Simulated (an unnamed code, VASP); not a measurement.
# Two plane-wave programs on CuSi16Ni16

Contents of INCAR:

```
PREC = Accurate
ENCUT = 520
EDIFF = 1E-6
ISMEAR = 1
SIGMA = 0.1
LREAL = Auto
LASPH = True
NELM = 100
ALGO = Normal
ISIF = 2
LWAVE = False
LCHARG = False
GGA = PE
NBANDS = 140
```

File KPOINTS:

```
regular mesh
0
Gamma
  2 2 2
```

Contents of POSCAR:

```
CuSi16Ni16
1.0
   -5.1384089300      3.3970617500      5.5985038700
    5.1384089300     -3.3970617500      5.5985038700
    5.1384089300      3.3970617500     -5.5985038700
Si Ni Cu
16 16 1
Direct
    0.1688120000      0.2080528600      0.7959525600
    0.1557583200      0.7123776600      0.2409985500
    0.6624258800      0.2081232600      0.2894932100
    0.7214303700      0.7123745200      0.8070108000
    0.3318118000      0.2979872700      0.2163052300
    0.3116745100      0.8045129800      0.7430846600
    0.8248859200      0.2882062200      0.7136887500
    0.8376496500      0.7935357700      0.2064810500
    0.3369304500      0.1197179300      0.5510982400
    0.3333451200      0.6191815000      0.0331299700
    0.8188495000      0.1196664400      0.0330196500
    0.8362813800      0.6192130400      0.5360782400
    0.1508159600      0.3509759000      0.4503957700
    0.1675003200      0.8783131600      0.9612281500
    0.6664178600      0.3783358500      0.9621082000
    0.6715179200      0.8891910200      0.4678751300
    0.4632332200      0.0973283600      0.8843213900
    0.4836596300      0.6059899300      0.3726276100
    0.9605866600      0.0949632600      0.3847620900
    0.9738462300      0.5869459700      0.8632274100
    0.0235385300      0.3955729900      0.1164665500
    0.0242348600      0.9067242100      0.6137856000
    0.5293038300      0.3955934600      0.6221987600
    0.5432670100      0.9067314200      0.1327560500
    0.0295691000      0.4052150100      0.6260592700
    0.0410657400      0.9365608500      0.1458366100
    0.5316771900      0.4108252300      0.1292722200
    0.5356359300      0.9167205800      0.6311500100
    0.4637389100      0.0867514800      0.3683660700
    0.4749578800      0.5869397200      0.8809329500
    0.9685570100      0.0866435500      0.8732467600
    0.9561316600      0.5867446200      0.3623358300
    0.3366248500      0.6156584900      0.5289377200
```

Input for the unnamed code:

```yaml
crystal:
  lattice:
    - [-5.13840893, 3.39706175, 5.59850387]
    - [5.13840893, -3.39706175, 5.59850387]
    - [5.13840893, 3.39706175, -5.59850387]
  atoms:
    - { symbol: Si, position: [0.168812, 0.20805286, 0.79595256] }
    - { symbol: Si, position: [0.15575832, 0.71237766, 0.24099855] }
    - { symbol: Si, position: [0.66242588, 0.20812326, 0.28949321] }
    - { symbol: Si, position: [0.72143037, 0.71237452, 0.8070108] }
    - { symbol: Si, position: [0.3318118, 0.29798727, 0.21630523] }
    - { symbol: Si, position: [0.31167451, 0.80451298, 0.74308466] }
    - { symbol: Si, position: [0.82488592, 0.28820622, 0.71368875] }
    - { symbol: Si, position: [0.83764965, 0.79353577, 0.20648105] }
    - { symbol: Si, position: [0.33693045, 0.11971793, 0.55109824] }
    - { symbol: Si, position: [0.33334512, 0.6191815, 0.03312997] }
    - { symbol: Si, position: [0.8188495, 0.11966644, 0.03301965] }
    - { symbol: Si, position: [0.83628138, 0.61921304, 0.53607824] }
    - { symbol: Si, position: [0.15081596, 0.3509759, 0.45039577] }
    - { symbol: Si, position: [0.16750032, 0.87831316, 0.96122815] }
    - { symbol: Si, position: [0.66641786, 0.37833585, 0.9621082] }
    - { symbol: Si, position: [0.67151792, 0.88919102, 0.46787513] }
    - { symbol: Ni, position: [0.46323322, 0.09732836, 0.88432139] }
    - { symbol: Ni, position: [0.48365963, 0.60598993, 0.37262761] }
    - { symbol: Ni, position: [0.96058666, 0.09496326, 0.38476209] }
    - { symbol: Ni, position: [0.97384623, 0.58694597, 0.86322741] }
    - { symbol: Ni, position: [0.02353853, 0.39557299, 0.11646655] }
    - { symbol: Ni, position: [0.02423486, 0.90672421, 0.6137856] }
    - { symbol: Ni, position: [0.52930383, 0.39559346, 0.62219876] }
    - { symbol: Ni, position: [0.54326701, 0.90673142, 0.13275605] }
    - { symbol: Ni, position: [0.0295691, 0.40521501, 0.62605927] }
    - { symbol: Ni, position: [0.04106574, 0.93656085, 0.14583661] }
    - { symbol: Ni, position: [0.53167719, 0.41082523, 0.12927222] }
    - { symbol: Ni, position: [0.53563593, 0.91672058, 0.63115001] }
    - { symbol: Ni, position: [0.46373891, 0.08675148, 0.36836607] }
    - { symbol: Ni, position: [0.47495788, 0.58693972, 0.88093295] }
    - { symbol: Ni, position: [0.96855701, 0.08664355, 0.87324676] }
    - { symbol: Ni, position: [0.95613166, 0.58674462, 0.36233583] }
    - { symbol: Cu, position: [0.33662485, 0.61565849, 0.52893772] }
basis:
  ecutwfc: 420
  xc_grid: 2
hamiltonian:
  xc: pbe
  pseudopotentials: { kind: paw, paw: { folder: soft_1 } }
kpoints:
  mp_grid: { grid: [2, 2, 2] }
scf:
  occupations: { method: methfessel_paxton, width: 0.1 }
  max_iter: 190
output:
  forces: true
  eigenvalues: true
checkpoint:
  write: "../q0.start.mesh.run"
  compress: false
  write_wavefunctions: false
  write_every: 100000
```

Alike in both runs: task single point; functional PBE; k mesh 2 × 2 × 2; occupations methfessel-paxton of order 1, width 0.1 eV; no spin polarisation.

|  | VASP | unnamed code |
| --- | --- | --- |
| version | VASP 6.6.1 | unnamed code |
| potentials or method | VASP PAW PBE potentials, release 64 (Si, Ni, Cu) | plane-wave PAW DFT |
| plane-wave cutoff (eV) | 520 | 420 |
| valence electrons in the cell | 235 | 371 |

|  | VASP | unnamed code | unnamed code less VASP |
| --- | --- | --- | --- |
| rms of the force components (eV/Å) | 0.214 | 0.218 | +0.0036 |

Atom by atom the forces differ by 0.009 eV/Å (rms over components). VASP's potentials hold 235 valence electrons a cell and the unnamed code's 371, so a difference there can come from the potentials and not from the codes.

The k mesh is coarse, so the values compare programs but aren't converged.

Cost of the runs:

- unnamed code: 18 s of wall time on 1 NVIDIA H100 GPU, with 2 threads of an AMD EPYC 7R13 (Zen 3).

Each run was timed once on a host shared with other jobs, which can slow it. A time includes anything else that the run computed. The unnamed code was a development build. These times show the scale of the cost.
